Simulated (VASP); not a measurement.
# HgTe (I-4m2) in VASP: single point with PBEsol

Aim: the single point of HgTe with PBEsol.

Everything below comes from runs of VASP 6.6.1. Logs are shortened: lines on timing, memory, paths and dates and some standing lists are left out, and cuts for length are marked.

## Step 1: The cell of the first run

It takes space group I-4m2 (No. 119, tetragonal). Conventional cell: a = 4.835 Å, b = 4.835 Å, c = 6.186 Å, α = 90.00°, β = 90.00°, γ = 90.00°. Hg (site symmetry -4m2) has 4 Te at 2.87 Å within 3.8 Å. Te (site symmetry -4m2) has 4 Hg at 2.87 Å within 3.8 Å.

## Step 2: Single point, PBEsol (strain +0.050 along x and y, -0.050 along z)

Input file INCAR:

```
SYSTEM = HgTe
ALGO = Normal
EDIFF = 1E-7
ENCUT = 520
GGA = PS
ISIF = 2
ISMEAR = 0
LASPH = .TRUE.
LCHARG = .TRUE.
LELF = .TRUE.
LREAL = .FALSE.
LVHAR = .TRUE.
LWAVE = .FALSE.
NBANDS = 16
NELM = 60
PREC = Accurate
SIGMA = 0.15
```

Input file KPOINTS:

```
k-points
0
G
  16 16 16
  0 0 0
```

Input file POSCAR:

```
HgTe
1.0
    0.0000000000      3.4186805378      3.0930919152
    3.4186805378      0.0000000000      3.0930919152
    3.4186805378      3.4186805378      0.0000000000
Hg Te
1 1
Direct
    0.0000000000      0.0000000000      0.0000000000
    0.7500000000      0.7500000000      0.7500000000
```

Potentials or basis: VASP PAW PBE potentials, release 64 (Hg, Te).

On the command line:

```bash
> cat potpaw_PBE.64/Hg/POTCAR potpaw_PBE.64/Te/POTCAR > POTCAR
> mpirun -np 1 vasp_std > vasp.out
```

OUTCAR:

```text
SYSTEM = HgTe
   EDIFF = 1E-7
   ENCUT = 520
   GGA = PS
   ISIF = 2
   ISMEAR = 0
   LASPH = .TRUE.
   LREAL = .FALSE.
   NELM = 60
   PREC = Accurate

 ion  position               nearest neighbor table
   1  0.000  0.000  0.000-   2 2.87   2 2.87   2 2.87   2 2.87
   2  0.750  0.750  0.750-   1 2.87   1 2.87   1 2.87   1 2.87

  LATTYP: Found a body centered tetragonal cell.
 ALAT       =     4.8347443820
 C/A-ratio  =     1.2795265565

  Lattice vectors:

 A1 = (   0.0000000000,  -3.4186805378,  -3.0930919152)
 A2 = (   0.0000000000,   3.4186805378,  -3.0930919152)
 A3 = (   3.4186805378,   0.0000000000,   3.0930919152)

Analysis of symmetry for initial positions (statically):
=====================================================================
 Subroutine PRICEL returns:
 Original cell was already a primitive cell.

 Routine SETGRP: Setting up the symmetry group for a
 body centered tetragonal supercell.

 Subroutine GETGRP returns: Found  8 space group operations
 (whereof  8 operations were pure point group operations)
 out of a pool of 16 trial point group operations.

The static configuration has the point symmetry D_2d.

Analysis of symmetry for dynamics (positions and initial velocities):
=====================================================================
 Subroutine PRICEL returns:
 Original cell was already a primitive cell.

 Routine SETGRP: Setting up the symmetry group for a
 body centered tetragonal supercell.

 Subroutine GETGRP returns: Found  8 space group operations
 (whereof  8 operations were pure point group operations)
 out of a pool of 16 trial point group operations.

The dynamic configuration has the point symmetry D_2d.

 Subroutine INISYM returns: Found  8 space group operations
 (whereof  8 operations are pure point group operations),
 and found     1 'primitive' translations

----------------------------------------------------------------------------------------

                                     Primitive cell

  volume of cell :      72.3003

  direct lattice vectors                    reciprocal lattice vectors
     0.000000000  3.418680538  3.093091915    -0.146255257  0.146255257  0.161650547
     3.418680538  0.000000000  3.093091915     0.146255257 -0.146255257  0.161650547
     3.418680538  3.418680538  0.000000000     0.146255257  0.146255257 -0.161650547

  length of vectors
     4.610270514  4.610270514  4.834744382     0.262511142  0.262511142  0.262511142

  position of ions in fractional coordinates (direct lattice)
     0.000000000  0.000000000  0.000000000
     0.750000000  0.750000000  0.750000000

[... 77 lines left out ...]
   LREAL  =      F    real-space projection
   EDIFFG = 0.1E-05   stopping-criterion for IOM
   NSW    =      0    number of steps for IOM
   IBRION =     -1    ionic relax: 0-MD 1-quasi-New 2-CG
   NFREE  =      0    steps in history (QN), initial steepest desc. (CG)
   ISIF   =      2    stress and relaxation
   ISYM   =      2    0-nonsym 1-usesym 2-fastsym
   POTIM  = 0.5000    time-step for ionic-motion
   TEBEG  =    0.0;   TEEND  =   0.0 temperature during run
   PSTRESS=    0.0 pullay stress
   NELECT =      18.0000    total number of electrons
   NUPDOWN=      -1.0000    fix difference up-down
   EMIN   =  10.00;   EMAX   =-10.00  energy-range for DOS
   EFERMI =   0.00;   METHOD = LEGACY
   ISMEAR =     0;   SIGMA  =   0.15  broadening in eV -4-tet -1-fermi 0-gaus
   EFERMI_NEDOS =   21; number of points for ismear=-14 and -15
   IALGO  =     38    algorithm
   IMIX   =      4    mixing-type and parameters
     AMIX     =   0.40;   BMIX     =  1.00
     AMIX_MAG =   1.60;   BMIX_MAG =  1.00
  volume/ion in A,a.u.               =      36.15       243.95
  Fermi-wavevector in a.u.,A,eV,Ry     =   1.029878  1.946187 14.430997  1.060648
  Thomas-Fermi vector in A             =   2.163948
   LORBIT       =      0    0 simple, 1 ext, 2 COOP (PROOUT), +10 PAW based schemes
   GGA     = PS    functional components
   LHFCALC =     F    Hartree Fock is set to
   AEXX    =    0.0000 exact exchange contribution
   IVDW    =     0    specifies the selected vdW correction
   LEPSILON=     F    determine dielectric tensor
   LRPA    =     F    only Hartree local field effects (RPA)
 non-spin polarized calculation
 Gauss-broadening in eV      SIGMA  =   0.15
  energy-cutoff  :      520.00
  volume of cell :       72.30
 maximum number of plane-waves:      1971
   NGX = 17   NGY = 17   NGZ = 17

 number of electron      18.0000000 magnetization

 Free energy of the ion-electron system (eV)
  ---------------------------------------------------
  ext. energy  EPLUGINS =         0.00000000
  ---------------------------------------------------
  free energy    TOTEN  =        -4.33759288 eV

  energy without entropy =       -4.33721066  energy(sigma->0) =       -4.33740177

 E-fermi :   2.4030     XC(G=0):  -8.6370

 val. band max:        2.4029283435   @ k =   0.0000   0.0000   0.0000
 cond. band min:       2.5090088894   @ k =   0.0625   0.0000   0.0000
 fundamental gap:      0.1060805458
 Fermi energy:         2.4030325161

 k-point     1 :       0.0000    0.0000    0.0000
  band No.  band energies     occupation
      1      -9.2856      2.00000
      2      -4.6981      2.00000
      3      -4.6981      2.00000
      4      -4.6821      2.00000
      5      -4.2770      2.00000
      6      -4.2211      2.00000
[... 433 lines left out ...]
      3      -4.6882      2.00000
      4      -4.6587      2.00000
      5      -4.2789      2.00000
      6      -4.2226      2.00000
[... 8 lines left out ...]
     15      10.4338      0.00000
     16      10.8126      0.00000

 [... further k-points ...]

------------------------ aborting loop because EDIFF is reached ----------------------------------------

  FORCE on cell =-STRESS in cart. coord.  units (eV):
  Direction    XX          YY          ZZ          XY          YZ          ZX
  --------------------------------------------------------------------------------------
  -------------------------------------------------------------------------------------
  Total       -1.0379638     -1.0379638     -0.3755500      0.0000000      0.0000000     -0.0000000
  in kB      -23.0013288    -23.0013288     -8.3222070      0.0000000      0.0000000     -0.0000000
  external PRESSURE =     -18.1082882 kB  Pullay stress =       0.0000000 kB

 VOLUME and BASIS-vectors are now :
 -----------------------------------------------------------------------------
  energy-cutoff  :      520.00
  volume of cell :       72.30
      direct lattice vectors                 reciprocal lattice vectors
     0.000000000  3.418680538  3.093091915    -0.146255257  0.146255257  0.161650547
     3.418680538  0.000000000  3.093091915     0.146255257 -0.146255257  0.161650547
     3.418680538  3.418680538  0.000000000     0.146255257  0.146255257 -0.161650547

 POSITION                                       TOTAL-FORCE (eV/Angst)
 -----------------------------------------------------------------------------------
      0.00000      0.00000      0.00000        -0.000000     -0.000000      0.000000
      5.12802      5.12802      4.63964         0.000000      0.000000      0.000000
 -----------------------------------------------------------------------------------
    total drift:                                0.000000      0.000000     -0.000000

  FREE ENERGIE OF THE ION-ELECTRON SYSTEM (eV)
  ---------------------------------------------------
  free  energy   TOTEN  =        -4.3375928807 eV

  energy  without entropy=       -4.3372106561  energy(sigma->0) =       -4.33740177
```

stdout:

```text
POSCAR found type information on POSCAR HgTe
 POSCAR found :  2 types and       2 ions
 scaLAPACK will be used
 -----------------------------------------------------------------------------
|                                                                             |
|                                                                             |
|     You enforced a specific xc type in the INCAR file but a different       |
|     I HOPE YOU KNOW WHAT YOU ARE DOING!                                     |
|                                                                             |
 -----------------------------------------------------------------------------

 LDA part: xc-table for (Slater+PW92), standard interpolation
 POSCAR, INCAR and KPOINTS ok, starting setup
 FFT: planning ... GRIDC
 FFT: planning ... GRID_SOFT
 FFT: planning ... GRID
 WAVECAR not read
 entering main loop
```

Wall time 10 min (1 thread of Oxide Virtual Turin-like, shared host); peak memory 0.5 GiB.

What came out:

| Item | Value |
| --- | --- |
| Free energy | -4.3376 eV |
| Pressure | -1.8 GPa |
| Band gap on the k mesh | 0.10 eV (least direct gap 0.24 eV) |

Stress tensor (GPa, compression positive):
```
-2.30  0.00  0.00
 0.00 -2.30  0.00
 0.00  0.00 -0.83
```

Caveat: the cell differs from its parent crystal (strain +0.050 along x and y, -0.050 along z); the smearing spreads over this small gap; the PAW data sets were made with another functional, which shifts forces and pressure a little; spin-orbit coupling is left out, which moves the levels of the heavy elements. A k mesh can miss the band edges.
